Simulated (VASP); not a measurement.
Hf2Si:

```xyz
6
Lattice="-3.2754 3.2754 2.5828 3.2754 -3.2754 2.5828 3.2754 3.2754 -2.5828" Properties=species:S:1:pos:R:3 pbc="T T T"
Hf    1.0251    2.2503    2.5828
Hf    2.2503   -1.0251    2.5828
Hf    2.2503    1.0251    0.0000
Hf    1.0251    4.3004    0.0000
Si    0.0000    0.0000    3.8742
Si    0.0000    0.0000    1.2914
```

| Item | Value |
| --- | --- |
| Program | VASP 6.6.1 |
| Task | relaxation of cell and atoms |
| Functional | LDA |
| Potentials or basis | VASP PAW LDA potentials, release 64 (Hf_pv, Si) |
| Cutoff | 600 eV |
| k mesh | 10 × 10 × 10 |
| Occupations | gaussian, width 0.1 eV |
| Spin | no spin polarisation |

At the start: pressure -6.0 GPa; volume 18.47 Å³/atom.

**Question.** Where does the relaxation end?

**Answer.** Over 5 steps the energy falls by 14.7 meV/atom and the volume is 17.72 Å³/atom (-4.1 %); space group I4/mcm (No. 140, to 0.1 Å) before and after.

Step by step:
```tsv
step	energy change (eV)	largest force (eV/Å)	pressure (GPa)	volume (Å³)
1	0.0000	0.0298	-6.02	110.83
2	0.1128	0.0737	10.77	100.07
3	-0.0876	0.0020	-0.09	106.41
4	-0.0876	0.0013	0.01	106.32
5	-0.0879	0.0042	0.02	106.32
```

Final structure:
```cif
data_structure
_symmetry_space_group_name_H-M 'P 1'
_symmetry_Int_Tables_number 1
_cell_length_a 5.2286
_cell_length_b 5.2286
_cell_length_c 5.2286
_cell_angle_alpha 103.801
_cell_angle_beta 103.801
_cell_angle_gamma 121.528
_cell_volume 106.32
loop_
_atom_site_label
_atom_site_type_symbol
_atom_site_fract_x
_atom_site_fract_y
_atom_site_fract_z
_atom_site_occupancy
Hf1 Hf 0.84345 0.65655 0.50000 1
Hf2 Hf 0.34345 0.84345 0.18689 1
Hf3 Hf 0.15655 0.34345 0.50000 1
Hf4 Hf 0.65655 0.15655 0.81311 1
Si1 Si 0.75000 0.75000 0.00000 1
Si2 Si 0.25000 0.25000 0.00000 1
```

The LDA cell relaxation behind this (6 atoms in its input) took 13 min of wall time on one MPI rank of AMD EPYC 9R45 (Zen 5). The command was `mpirun -np 1 vasp_std > vasp.out`. The host was shared with other jobs.
